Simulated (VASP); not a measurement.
# Ni (Fm-3m) in VASP: further runs, part 3 of 3

VASP 6.6.1. Earlier steps stand in the parts before.

## (6) Single point, RPBE (volume scaled by 0.96)

File INCAR:

```
SYSTEM = Ni
PREC     = Accurate       ! precision mode
ENCUT    = 520            ! plane-wave cutoff, eV
EDIFF    = 1E-6           ! SCF threshold, eV
ISMEAR   = -1             ! smearing method
SIGMA    = 0.1            ! smearing width, eV
LREAL    = .False.        ! projectors in reciprocal space
LASPH    = .True.         ! aspherical terms in the spheres
NELM     = 80             ! most SCF steps
ALGO     = Normal         ! electronic algorithm
ISIF     = 2              ! what is computed and relaxed
LWAVE    = .False.        ! write WAVECAR
LCHARG   = .False.        ! write CHGCAR
GGA      = RP             ! functional
NBANDS   = 11             ! bands
```

File KPOINTS:

```
regular mesh
0
Gamma
  25 25 25
  0 0 0
```

File POSCAR:

```
Ni
1.0
    0.0000000000      1.7501163210      1.7501163210
    1.7501163210      0.0000000000      1.7501163210
    1.7501163210      1.7501163210      0.0000000000
Ni
1
Direct
    0.0000000000      0.0000000000      0.0000000000
```

Potentials or basis: VASP PAW PBE potentials, release 64 (Ni).

Started as:

```console
> cat potpaw_PBE.64/Ni/POTCAR > POTCAR
> mpirun -np 1 vasp_std > vasp.out
```

OUTCAR:

```text
SYSTEM = Ni
   PREC = Accurate
   ENCUT = 520
   EDIFF = 1E-6
   ISMEAR = -1
   LREAL = .False.
   LASPH = .True.
   NELM = 80
   ISIF = 2
   GGA = RP

 ion  position               nearest neighbor table
   1  0.000  0.000  0.000-

  LATTYP: Found a face centered cubic cell.
 ALAT       =     3.5002326420

  Lattice vectors:

 A1 = (   0.0000000000,   1.7501163210,   1.7501163210)
 A2 = (   1.7501163210,   0.0000000000,   1.7501163210)
 A3 = (   1.7501163210,   1.7501163210,   0.0000000000)

Analysis of symmetry for initial positions (statically):
=====================================================================
 Subroutine PRICEL returns:
 Original cell was already a primitive cell.

 Routine SETGRP: Setting up the symmetry group for a
 face centered cubic supercell.

 Subroutine GETGRP returns: Found 48 space group operations
 (whereof 48 operations were pure point group operations)
 out of a pool of 48 trial point group operations.

The static configuration has the point symmetry O_h .

Analysis of symmetry for dynamics (positions and initial velocities):
=====================================================================
 Subroutine PRICEL returns:
 Original cell was already a primitive cell.

 Routine SETGRP: Setting up the symmetry group for a
 face centered cubic supercell.

 Subroutine GETGRP returns: Found 48 space group operations
 (whereof 48 operations were pure point group operations)
 out of a pool of 48 trial point group operations.

The dynamic configuration has the point symmetry O_h .

 Subroutine INISYM returns: Found 48 space group operations
 (whereof 48 operations are pure point group operations),
 and found     1 'primitive' translations

----------------------------------------------------------------------------------------

                                     Primitive cell

  volume of cell :      10.7209

  direct lattice vectors                    reciprocal lattice vectors
     0.000000000  1.750116321  1.750116321    -0.285695296  0.285695296  0.285695296
     1.750116321  0.000000000  1.750116321     0.285695296 -0.285695296  0.285695296
     1.750116321  1.750116321  0.000000000     0.285695296  0.285695296 -0.285695296

  length of vectors
     2.475038237  2.475038237  2.475038237     0.494838768  0.494838768  0.494838768

  position of ions in fractional coordinates (direct lattice)
     0.000000000  0.000000000  0.000000000

  ion indices of the primitive-cell ions
   primitive index   ion index
                 1           1

----------------------------------------------------------------------------------------

 KPOINTS: regular mesh

Automatic generation of k-mesh.
 Grid dimensions read from file:
 generate k-points for:   25   25   25

 Generating k-lattice:

  Cartesian coordinates                     Fractional coordinates (reciprocal lattice)
    -0.011427812  0.011427812  0.011427812     0.040000000  0.000000000  0.000000000
     0.011427812 -0.011427812  0.011427812     0.000000000  0.040000000  0.000000000
     0.011427812  0.011427812 -0.011427812     0.000000000  0.000000000  0.040000000

  Length of vectors
     0.019793551  0.019793551  0.019793551

  Shift w.r.t. Gamma in fractional coordinates (k-lattice)
     0.000000000  0.000000000  0.000000000

 Subroutine IBZKPT returns following result:
 ===========================================

 Found    455 irreducible k-points:

 Following reciprocal coordinates:
            Coordinates               Weight
  0.000000  0.000000  0.000000      1.000000
  0.040000  0.000000  0.000000      8.000000
  0.080000  0.000000  0.000000      8.000000
  0.120000  0.000000  0.000000      8.000000
  0.160000  0.000000  0.000000      8.000000
  0.200000  0.000000  0.000000      8.000000
[... 16 lines left out ...]
  0.400000  0.040000  0.000000     24.000000
  0.440000  0.040000  0.000000     24.000000
 [... further k-points ...]
   k-points           NKPTS =    455   k-points in BZ     NKDIM =    455   number of bands    NBANDS=     11
   number of dos      NEDOS =    301   number of ions     NIONS =      1
   total plane-waves  NPLWV =   5832
   dimension x,y,z NGX =    18 NGY =   18 NGZ =   18
   dimension x,y,z NGXF=    36 NGYF=   36 NGZF=   36
   ions per type =               1
   NGX,Y,Z   is equivalent  to a cutoff of  12.09, 12.09, 12.09 a.u.
   NGXF,Y,Z  is equivalent  to a cutoff of  24.18, 24.18, 24.18 a.u.
 SYSTEM =  Ni
   PREC   = accura    normal or accurate (medium, high low for compatibility)
   ISTART =      0    job   : 0-new  1-cont  2-samecut
   ICHARG =      2    charge: 1-file 2-atom 10-const
   ISPIN  =      1    spin polarized calculation?
   LNONCOLLINEAR =      F non collinear calculations
   LSORBIT =      F    spin-orbit coupling
   LASPH  =      T    aspherical Exc in radial PAW
   ENCUT  =  520.0 eV  38.22 Ry    6.18 a.u.   4.60  4.60  4.60*2*pi/ulx,y,z
   NELM   =     80;   NELMIN=  2; NELMDL= -5     # of ELM steps
   EDIFF  = 0.1E-05   stopping-criterion for ELM
   LREAL  =      F    real-space projection
   EDIFFG = 0.1E-04   stopping-criterion for IOM
   NSW    =      0    number of steps for IOM
   IBRION =     -1    ionic relax: 0-MD 1-quasi-New 2-CG
   NFREE  =      0    steps in history (QN), initial steepest desc. (CG)
   ISIF   =      2    stress and relaxation
   ISYM   =      2    0-nonsym 1-usesym 2-fastsym
   POTIM  = 0.5000    time-step for ionic-motion
   TEBEG  =    0.0;   TEEND  =   0.0 temperature during run
   PSTRESS=    0.0 pullay stress
   NELECT =      10.0000    total number of electrons
   NUPDOWN=      -1.0000    fix difference up-down
   EMIN   =  10.00;   EMAX   =-10.00  energy-range for DOS
   EFERMI =   0.00;   METHOD = LEGACY
   ISMEAR =    -1;   SIGMA  =   0.10  broadening in eV -4-tet -1-fermi 0-gaus
   EFERMI_NEDOS =   21; number of points for ismear=-14 and -15
   IALGO  =     38    algorithm
   IMIX   =      4    mixing-type and parameters
     AMIX     =   0.40;   BMIX     =  1.00
     AMIX_MAG =   1.60;   BMIX_MAG =  1.00
  volume/ion in A,a.u.               =      10.72        72.35
  Fermi-wavevector in a.u.,A,eV,Ry     =   1.599550  3.022712 34.811341  2.558561
  Thomas-Fermi vector in A             =   2.696826
   LORBIT       =      0    0 simple, 1 ext, 2 COOP (PROOUT), +10 PAW based schemes
   GGA     = RP    functional components
   LHFCALC =     F    Hartree Fock is set to
   AEXX    =    0.0000 exact exchange contribution
   IVDW    =     0    specifies the selected vdW correction
   LEPSILON=     F    determine dielectric tensor
   LRPA    =     F    only Hartree local field effects (RPA)
 non-spin polarized calculation
  energy-cutoff  :      520.00
  volume of cell :       10.72
 maximum number of plane-waves:       303
   NGX =  9   NGY =  9   NGZ =  9

 number of electron      10.0000009 magnetization

 Free energy of the ion-electron system (eV)
  ---------------------------------------------------
  ext. energy  EPLUGINS =         0.00000000
  ---------------------------------------------------
  free energy    TOTEN  =        -4.93196247 eV

  energy without entropy =       -4.84515587  energy(sigma->0) =       -4.88855917

 E-fermi :   9.5687     XC(G=0): -13.2185

 val. band max:        9.5685659608   @ k =   0.4400   0.2800   0.0000
 cond. band min:       9.5687956593   @ k =  -0.4400   0.3600   0.0000
 fundamental gap:      0.0002296984
 Fermi energy:         9.5686841159

 k-point     1 :       0.0000    0.0000    0.0000
  band No.  band energies     occupation
      1       0.6090      2.00000
      2       7.6630      2.00000
      3       7.6630      2.00000
      4       7.6630      2.00000
      5       8.7747      1.99929
      6       8.7747      1.99929
      7      33.4482      0.00000
      8      37.5658      0.00000
      9      37.5658      0.00000
     10      37.5658      0.00000
     11      40.6094      0.00000
[... 309 lines left out ...]
 k-point    24 :       0.4400    0.0400    0.0000
  band No.  band energies     occupation
      1       4.9713      2.00000
      2       7.6102      2.00000
      3       7.6731      2.00000
      4       8.4638      1.99997
      5       9.4884      1.38103
      6       9.6636      0.55828
      7      16.9702      0.00000
      8      31.8473      0.00000
      9      33.7998      0.00000
     10      34.8108      0.00000
     11      38.0890      0.00000

 [... further k-points ...]

------------------------ aborting loop because EDIFF is reached ----------------------------------------

  FORCE on cell =-STRESS in cart. coord.  units (eV):
  Direction    XX          YY          ZZ          XY          YZ          ZX
  --------------------------------------------------------------------------------------
  -------------------------------------------------------------------------------------
  Total        0.5602495      0.5602495      0.5602495      0.0000000      0.0000000      0.0000000
  in kB       83.7261940     83.7261940     83.7261940      0.0000000      0.0000000      0.0000000
  external PRESSURE =      83.7261940 kB  Pullay stress =       0.0000000 kB

 VOLUME and BASIS-vectors are now :
 -----------------------------------------------------------------------------
  energy-cutoff  :      520.00
  volume of cell :       10.72
      direct lattice vectors                 reciprocal lattice vectors
     0.000000000  1.750116321  1.750116321    -0.285695296  0.285695296  0.285695296
     1.750116321  0.000000000  1.750116321     0.285695296 -0.285695296  0.285695296
     1.750116321  1.750116321  0.000000000     0.285695296  0.285695296 -0.285695296

 POSITION                                       TOTAL-FORCE (eV/Angst)
 -----------------------------------------------------------------------------------
      0.00000      0.00000      0.00000         0.000000     -0.000000     -0.000000
 -----------------------------------------------------------------------------------
    total drift:                               -0.000000     -0.000000     -0.000000

  FREE ENERGIE OF THE ION-ELECTRON SYSTEM (eV)
  ---------------------------------------------------
  free  energy   TOTEN  =        -4.9319624663 eV

  energy  without entropy=       -4.8451558660  energy(sigma->0) =       -4.88855917
```

Wall time 17 s (1 thread of Intel Xeon 6975P-C (Granite Rapids), shared host); peak memory 0.16 GiB.

Results:

| Item | Value |
| --- | --- |
| Free energy | -4.9320 eV |
| Pressure | 8.4 GPa |
| Band gap on the k mesh | zero (band 5 reaches 9.71 eV, above the bottom of band 6 at 8.73 eV) |

Caveat: the PAW data sets were made with another functional, which shifts forces and pressure a little; the run has no spin polarisation. Spin polarisation is off, so any magnetic state and its effect on volume and gap are missing.

## (7) The runs side by side

| task | cell | k mesh | cutoff (eV) | gap on the mesh (eV) | pressure (GPa) |
| --- | --- | --- | --- | --- | --- |
| single point | a = 2.509 Å, angles 60.0°, 1 atom | 15 × 15 × 15 | 520 | none | 0.2 |
| relaxation of cell and atoms | relaxed from a = 2.492 Å, angles 60.0°, 1 atom | 15 × 15 × 15 | 600 | none | 0.0 |
| single point | a = 2.404 Å, angles 60.0°, 1 atom | 25 × 25 × 25 | 520 | none | 31.6 |
| single point | a = 2.440 Å, angles 60.0°, 1 atom | 25 × 25 × 25 | 520 | none | 18.6 |
| single point | a = 2.475 Å, angles 60.0°, 1 atom | 25 × 25 × 25 | 520 | none | 8.4 |

Alike in all rows: level RPBE; potentials or basis VASP PAW PBE potentials, release 64 (Ni); no spin polarisation; smearing fermi-dirac 0.1 eV.

Caveats: the PAW data sets were made with another functional, which shifts forces and pressure a little; the run has no spin polarisation.

Total energies depend on the potentials used, so only differences within one code and one set of settings carry meaning.
